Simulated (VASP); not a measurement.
# EuS (Fm-3m) in VASP: single point with r2SCAN+U

Aim: the single point of EuS with r2SCAN+U.

Everything below comes from runs of VASP 6.6.1. Logs are shortened: lines on timing, memory, paths and dates and some standing lists are left out, and cuts for length are marked.

## (1) The cell of the first run

It takes space group Fm-3m (No. 225, cubic). The conventional cell has a = 5.957 Å, b = 5.957 Å, c = 5.957 Å, α = 90.00°, β = 90.00°, γ = 90.00°. Eu (site symmetry m-3m) has 6 S at 2.98 Å within 3.9 Å. Within 3.9 Å of S (site symmetry m-3m) lie 6 Eu at 2.98 Å.

## (2) Single point, r2SCAN+U, collinear spin, antiferromagnetic start

POSCAR reads:

```
EuS
1.0
    0.0000000000      2.9785018700      2.9785018700
    2.9785018700      0.0000000000      2.9785018700
    5.9570037400      5.9570037400      0.0000000000
Eu S
2 2
Direct
    0.5000000000      0.5000000000      0.2500000000
    0.5000000000      0.5000000000      0.7500000000
    0.0000000000      0.0000000000      0.0000000000
    0.0000000000      0.0000000000      0.5000000000
```

INCAR.step1 reads:

```
SYSTEM = EuS
PREC = Accurate
ENCUT = 800
ISMEAR = 0
SIGMA = 0.05
LREAL = .False.
LASPH = .True.
NELM = 200
ISPIN = 2
MAGMOM = 7 -7 0 0
LMAXMIX = 6
LDAU = .True.
LDAUTYPE = 2
LDAUL = 3 -1
LDAUU = 2 0
LDAUJ = 0 0
NBANDS = 35
GGA = PE
ALGO = Normal
EDIFF = 1E-5
LWAVE = .True.
LCHARG = .False.
GGA_COMPAT = .False.
```

INCAR.step2 reads:

```
SYSTEM = EuS
PREC = Accurate
ENCUT = 800
EDIFF = 1E-6
ISMEAR = 0
SIGMA = 0.05
LREAL = .False.
LASPH = .True.
NELM = 200
ALGO = Normal
ISIF = 2
LWAVE = .False.
LCHARG = .False.
ISPIN = 2
MAGMOM = 7 -7 0 0
LORBIT = 11
LMAXMIX = 6
LDAU = .True.
LDAUTYPE = 2
LDAUL = 3 -1
LDAUU = 2 0
LDAUJ = 0 0
LDAUPRINT = 1
METAGGA = R2SCAN
LMIXTAU = .True.
NBANDS = 35
ISTART = 1
GGA_COMPAT = .False.
```

KPOINTS reads:

```
Automatic mesh
0
Gamma
  6 6 6
  0 0 0
```

Potentials or basis: VASP PAW PBE potentials, release 64 (Eu, S).

Command:

```sh
$ cat potpaw_PBE.64/Eu/POTCAR potpaw_PBE.64/S/POTCAR > POTCAR
$ cp INCAR.step1 INCAR
$ mpirun -np 1 vasp_std > vasp.out
$ cp INCAR.step2 INCAR
$ mpirun -np 1 vasp_std > vasp.out
```

OUTCAR:

```text
SYSTEM = EuS
   PREC = Accurate
   ENCUT = 800
   EDIFF = 1E-6
   ISMEAR = 0
   LREAL = .False.
   LASPH = .True.
   NELM = 200
   ISIF = 2
   ISPIN = 2
   LORBIT = 11
   METAGGA = R2SCAN
   ISTART = 1

 ion  position               nearest neighbor table
   1  0.500  0.500  0.250-   3 2.98   3 2.98   4 2.98   3 2.98   4 2.98   4 2.98
   2  0.500  0.500  0.750-   4 2.98   3 2.98   4 2.98   3 2.98   4 2.98   3 2.98
   3  0.000  0.000  0.000-   2 2.98   1 2.98   2 2.98   1 2.98   2 2.98   1 2.98
   4  0.000  0.000  0.500-   1 2.98   1 2.98   2 2.98   1 2.98   2 2.98   2 2.98

  LATTYP: Found a trigonal (rhomboedric) cell.
 ALAT       =     7.2958097794
 COS(alpha) =     0.8333333333

  Lattice vectors:

 A1 = (   5.9570037400,   2.9785018700,  -2.9785018700)
 A2 = (   2.9785018700,   2.9785018700,  -5.9570037400)
 A3 = (   2.9785018700,   5.9570037400,  -2.9785018700)

Analysis of symmetry for initial positions (statically):
=====================================================================
 Subroutine PRICEL returns following result:

  LATTYP: Found a face centered cubic cell.
 ALAT       =     5.9570037400
[... 12 lines left out ...]
 Subroutine GETGRP returns: Found 12 space group operations
 (whereof 12 operations were pure point group operations)
 out of a pool of 12 trial point group operations.

The static configuration has the point symmetry D_3d.

Analysis of symmetry for dynamics (positions and initial velocities):
=====================================================================
 Subroutine PRICEL returns following result:

  LATTYP: Found a face centered cubic cell.
 ALAT       =     5.9570037400
[... 12 lines left out ...]
 Subroutine GETGRP returns: Found 12 space group operations
 (whereof 12 operations were pure point group operations)
 out of a pool of 12 trial point group operations.

The dynamic configuration has the point symmetry D_3d.

Analysis of structural, dynamic, and magnetic symmetry:
=====================================================================
 Subroutine PRICEL returns following result:

  LATTYP: Found a face centered cubic cell.
 ALAT       =     5.9570037400
[... 12 lines left out ...]
 Subroutine GETGRP returns: Found 12 space group operations
 (whereof 12 operations were pure point group operations)
 out of a pool of 12 trial point group operations.

The overall configuration has the point symmetry D_3d.

 Subroutine INISYM returns: Found 12 space group operations
 (whereof 12 operations are pure point group operations),
 and found     2 'primitive' translations

----------------------------------------------------------------------------------------

                                     Primitive cell

  volume of cell :      52.8474

  direct lattice vectors                    reciprocal lattice vectors
     0.000000000  2.978501870  2.978501870    -0.167869628  0.167869628  0.167869628
[... 163 lines left out ...]
  o =  0.9634  v =  0.1125  0.0000 -0.0388  0.6669 -0.4822 -0.0568  0.5525  0.0000  0.0000  0.0000  0.0000  0.0000  0.0000  0.0000      0.0000  0.0000  0.0000  0.0000  0.0000  0.0000  0.0000  0.0000  0.0000  0.0000  0.0000  0.0000  0.0000  0.0000
  o =  0.9634  v =  0.6336 -0.0000  0.5010 -0.4603 -0.1414 -0.0823  0.3300  0.0000  0.0000  0.0000  0.0000  0.0000  0.0000  0.0000      0.0000  0.0000  0.0000  0.0000  0.0000  0.0000  0.0000  0.0000  0.0000  0.0000  0.0000  0.0000  0.0000  0.0000
  o =  0.9663  v = -0.2203 -0.8758 -0.1707 -0.2787 -0.1707 -0.0000  0.2203  0.0000  0.0000  0.0000  0.0000  0.0000  0.0000  0.0000      0.0000  0.0000  0.0000  0.0000  0.0000  0.0000  0.0000  0.0000  0.0000  0.0000  0.0000  0.0000  0.0000  0.0000
  o =  0.9670  v = -0.3997  0.4827 -0.3096 -0.5056 -0.3096 -0.0000  0.3997  0.0000  0.0000  0.0000  0.0000  0.0000  0.0000  0.0000      0.0000  0.0000  0.0000  0.0000  0.0000  0.0000  0.0000  0.0000  0.0000  0.0000  0.0000  0.0000  0.0000  0.0000
  o =  0.9704  v =  0.3536  0.0000 -0.4564  0.0000  0.4564  0.5774  0.3536  0.0000  0.0000  0.0000  0.0000  0.0000  0.0000  0.0000      0.0000  0.0000  0.0000  0.0000  0.0000  0.0000  0.0000  0.0000  0.0000  0.0000  0.0000  0.0000  0.0000  0.0000
  o =  0.9713  v =  0.0000  0.0000 -0.1612  0.0357  0.5361 -0.7568  0.3356  0.0000  0.0000  0.0000  0.0000  0.0000  0.0000  0.0000      0.0000  0.0000  0.0000  0.0000  0.0000  0.0000  0.0000  0.0000  0.0000  0.0000  0.0000  0.0000  0.0000  0.0000
  o =  0.9713  v = -0.5025  0.0000  0.6230  0.0933  0.3560  0.2898  0.3740  0.0000  0.0000  0.0000  0.0000  0.0000  0.0000  0.0000      0.0000  0.0000  0.0000  0.0000  0.0000  0.0000  0.0000  0.0000  0.0000  0.0000  0.0000  0.0000  0.0000  0.0000

atom =   2  type =  1  l = 3

 onsite density matrix

spin component  1

  0.0021 -0.0000  0.0010 -0.0000 -0.0000  0.0000 -0.0000
 -0.0000  0.0001 -0.0000 -0.0000 -0.0000 -0.0000  0.0000
  0.0010 -0.0000  0.0016  0.0000 -0.0000  0.0000  0.0000
 -0.0000 -0.0000  0.0000  0.0029  0.0000  0.0000  0.0000
 -0.0000 -0.0000 -0.0000  0.0000  0.0016 -0.0000 -0.0010
  0.0000 -0.0000  0.0000  0.0000 -0.0000  0.0008  0.0000
 -0.0000  0.0000  0.0000  0.0000 -0.0010  0.0000  0.0021

spin component  2

  0.9670 -0.0001 -0.0031  0.0005  0.0003  0.0003 -0.0013
 -0.0001  0.9664 -0.0001 -0.0002 -0.0001 -0.0000  0.0001
 -0.0031 -0.0001  0.9686  0.0011  0.0000  0.0006 -0.0003
  0.0005 -0.0002  0.0011  0.9646  0.0011  0.0000 -0.0005
  0.0003 -0.0001  0.0000  0.0011  0.9686 -0.0006  0.0031
  0.0003 -0.0000  0.0006  0.0000 -0.0006  0.9710  0.0003
 -0.0013  0.0001 -0.0003 -0.0005  0.0031  0.0003  0.9670

 occupancies and eigenvectors

  o =  0.0001  v =  0.0016  1.0000  0.0012  0.0020  0.0012  0.0000 -0.0016  0.0000  0.0000  0.0000  0.0000  0.0000  0.0000  0.0000      0.0000  0.0000  0.0000  0.0000  0.0000  0.0000  0.0000  0.0000  0.0000  0.0000  0.0000  0.0000  0.0000  0.0000
  o =  0.0008  v = -0.3536 -0.0000  0.4564  0.0000 -0.4564 -0.5774 -0.3536  0.0000  0.0000  0.0000  0.0000  0.0000  0.0000  0.0000      0.0000  0.0000  0.0000  0.0000  0.0000  0.0000  0.0000  0.0000  0.0000  0.0000  0.0000  0.0000  0.0000  0.0000
  o =  0.0009  v =  0.0855  0.0000 -0.0848 -0.0058  0.4997 -0.7591  0.3995  0.0000  0.0000  0.0000  0.0000  0.0000  0.0000  0.0000      0.0000  0.0000  0.0000  0.0000  0.0000  0.0000  0.0000  0.0000  0.0000  0.0000  0.0000  0.0000  0.0000  0.0000
  o =  0.0009  v =  0.4927 -0.0000 -0.6399  0.0148 -0.4086 -0.3004 -0.3007  0.0000  0.0000  0.0000  0.0000  0.0000  0.0000  0.0000      0.0000  0.0000  0.0000  0.0000  0.0000  0.0000  0.0000  0.0000  0.0000  0.0000  0.0000  0.0000  0.0000  0.0000
  o =  0.0029  v =  0.2823  0.0000  0.2366  0.4470 -0.4984  0.0133  0.6449  0.0000  0.0000  0.0000  0.0000  0.0000  0.0000  0.0000      0.0000  0.0000  0.0000  0.0000  0.0000  0.0000  0.0000  0.0000  0.0000  0.0000  0.0000  0.0000  0.0000  0.0000
  o =  0.0029  v = -0.5805 -0.0000 -0.4406  0.6831  0.0405 -0.0087 -0.0264  0.0000  0.0000  0.0000  0.0000  0.0000  0.0000  0.0000      0.0000  0.0000  0.0000  0.0000  0.0000  0.0000  0.0000  0.0000  0.0000  0.0000  0.0000  0.0000  0.0000  0.0000
  o =  0.0029  v = -0.4564  0.0034 -0.3536 -0.5773 -0.3536 -0.0000  0.4564  0.0000  0.0000  0.0000  0.0000  0.0000  0.0000  0.0000      0.0000  0.0000  0.0000  0.0000  0.0000  0.0000  0.0000  0.0000  0.0000  0.0000  0.0000  0.0000  0.0000  0.0000
  o =  0.9634  v =  0.0000  0.0000  0.0000  0.0000  0.0000  0.0000  0.0000 -0.6057  0.0000 -0.5004  0.5659  0.0583  0.0715 -0.2324      0.0000  0.0000  0.0000  0.0000  0.0000  0.0000  0.0000  0.0000  0.0000  0.0000  0.0000  0.0000  0.0000  0.0000
  o =  0.9634  v =  0.0000  0.0000  0.0000  0.0000  0.0000  0.0000  0.0000  0.2174 -0.0000  0.0459  0.5801 -0.4991 -0.0698  0.6001      0.0000  0.0000  0.0000  0.0000  0.0000  0.0000  0.0000  0.0000  0.0000  0.0000  0.0000  0.0000  0.0000  0.0000
  o =  0.9663  v =  0.0000  0.0000  0.0000  0.0000  0.0000  0.0000  0.0000 -0.2203 -0.8758 -0.1707 -0.2787 -0.1707 -0.0000  0.2203      0.0000  0.0000  0.0000  0.0000  0.0000  0.0000  0.0000  0.0000  0.0000  0.0000  0.0000  0.0000  0.0000  0.0000
  o =  0.9670  v =  0.0000  0.0000  0.0000  0.0000  0.0000  0.0000  0.0000 -0.3997  0.4827 -0.3096 -0.5056 -0.3096 -0.0000  0.3997      0.0000  0.0000  0.0000  0.0000  0.0000  0.0000  0.0000  0.0000  0.0000  0.0000  0.0000  0.0000  0.0000  0.0000
  o =  0.9704  v =  0.0000  0.0000  0.0000  0.0000  0.0000  0.0000  0.0000  0.3536 -0.0000 -0.4564 -0.0000  0.4564  0.5774  0.3536      0.0000  0.0000  0.0000  0.0000  0.0000  0.0000  0.0000  0.0000  0.0000  0.0000  0.0000  0.0000  0.0000  0.0000
  o =  0.9713  v =  0.0000  0.0000  0.0000  0.0000  0.0000  0.0000  0.0000 -0.1182 -0.0000  0.3033 -0.0128 -0.4373  0.8037 -0.2382      0.0000  0.0000  0.0000  0.0000  0.0000  0.0000  0.0000  0.0000  0.0000  0.0000  0.0000  0.0000  0.0000  0.0000
  o =  0.9713  v =  0.0000  0.0000  0.0000  0.0000  0.0000  0.0000  0.0000 -0.4884  0.0000  0.5676  0.0991  0.4722  0.1036  0.4424      0.0000  0.0000  0.0000  0.0000  0.0000  0.0000  0.0000  0.0000  0.0000  0.0000  0.0000  0.0000  0.0000  0.0000

 number of electron      46.0000003 magnetization      -0.0000000

 Free energy of the ion-electron system (eV)
  ---------------------------------------------------
  ext. energy  EPLUGINS =         0.00000000
  ---------------------------------------------------
  free energy    TOTEN  =      -104.64529250 eV

  energy without entropy =     -104.64433550  energy(sigma->0) =     -104.64481400

 E-fermi :   3.9585     XC(G=0): -10.0589

 val. band max:        3.9316836694   @ k =   0.0000   0.0000   0.0000
 cond. band min:       3.9743527626   @ k =   0.5000   0.0000   0.0000
 fundamental gap:      0.0426690933
 Fermi energy:         3.9585155140

 spin component 1

 k-point     1 :       0.0000    0.0000    0.0000
  band No.  band energies     occupation
      1     -38.2503      1.00000
      2     -34.5539      1.00000
      3     -16.6371      1.00000
      4     -16.4547      1.00000
      5     -16.4547      1.00000
      6     -14.1424      1.00000
[... 1817 lines left out ...]
     34      10.7988      0.00000
     35      11.1183      0.00000

 [... further k-points ...]

------------------------ aborting loop because EDIFF is reached ----------------------------------------

  FORCE on cell =-STRESS in cart. coord.  units (eV):
  Direction    XX          YY          ZZ          XY          YZ          ZX
  --------------------------------------------------------------------------------------
  -------------------------------------------------------------------------------------
  Total       -0.4978876     -0.4978876     -0.4978876      0.0307506     -0.0307506     -0.0307506
  in kB       -7.5472425     -7.5472425     -7.5472425      0.4661339     -0.4661339     -0.4661339
  external PRESSURE =      -7.5472425 kB  Pullay stress =       0.0000000 kB

 VOLUME and BASIS-vectors are now :
 -----------------------------------------------------------------------------
  energy-cutoff  :      800.00
  volume of cell :      105.69
      direct lattice vectors                 reciprocal lattice vectors
     0.000000000  2.978501870  2.978501870    -0.167869628  0.167869628  0.167869628
     2.978501870  0.000000000  2.978501870     0.167869628 -0.167869628  0.167869628
     5.957003740  5.957003740  0.000000000     0.083934814  0.083934814 -0.083934814

 POSITION                                       TOTAL-FORCE (eV/Angst)
 -----------------------------------------------------------------------------------
      2.97850      2.97850      2.97850         0.000000      0.000000     -0.000000
      5.95700      5.95700      2.97850        -0.000000     -0.000000      0.000000
      0.00000      0.00000      0.00000         0.000000     -0.000000     -0.000000
      2.97850      2.97850      0.00000         0.000000     -0.000000     -0.000000
 -----------------------------------------------------------------------------------
    total drift:                               -0.000000     -0.000000     -0.000000

  FREE ENERGIE OF THE ION-ELECTRON SYSTEM (eV)
  ---------------------------------------------------
  free  energy   TOTEN  =      -104.6452924997 eV

  energy  without entropy=     -104.6443355044  energy(sigma->0) =     -104.64481400

 total charge

# of ion       s       p       d       f       tot
--------------------------------------------------
    1        2.036   5.822   0.241   6.777  14.876
    2        2.036   5.822   0.241   6.777  14.876
    3        1.305   2.475   0.000   0.000   3.780
    4        1.305   2.475   0.000   0.000   3.780
--------------------------------------------------
tot          6.682  16.595   0.481  13.554  37.312

 magnetization (x)

# of ion       s       p       d       f       tot
--------------------------------------------------
    1       -0.025  -0.191   0.043   6.755   6.582
    2        0.025   0.191  -0.043  -6.755  -6.582
    3        0.000   0.000   0.000   0.000   0.000
    4        0.000   0.000   0.000   0.000   0.000
--------------------------------------------------
tot          0.000   0.000   0.000   0.000   0.000
```

Wall time 57 min (1 thread of AMD EPYC 9755, shared host); peak memory 0.7 GiB.

What came out:

```yaml
Free_energy: -104.6453 eV
Pressure: -0.8 GPa
Band_gap_on_the_k_mesh: 0.04 eV
Net_moment: 0.00 μB per cell
Site_moments: Eu +6.58, -6.58; S +0.00 μB
Valence_electrons_inside_the_program's_atomic_spheres: Eu 14.88; S 3.78
```

Eigenvalues of the final occupation matrices:
```csv
site,spin,trace,eigenvalues
site 1 f,1,6.77,0.96 0.96 0.97 0.97 0.97 0.97 0.97
site 1 f,2,0.01,0.00 0.00 0.00 0.00 0.00 0.00 0.00
site 2 f,1,0.01,0.00 0.00 0.00 0.00 0.00 0.00 0.00
site 2 f,2,6.77,0.96 0.96 0.97 0.97 0.97 0.97 0.97
```

Caveat: the antiferromagnetic order is the one typed at the start, and another may lie lower; the PAW data sets were made with another functional, which shifts forces and pressure a little; spin-orbit coupling is left out, which moves the levels of the heavy elements. The state reached can hang on the start; a lower one may exist.
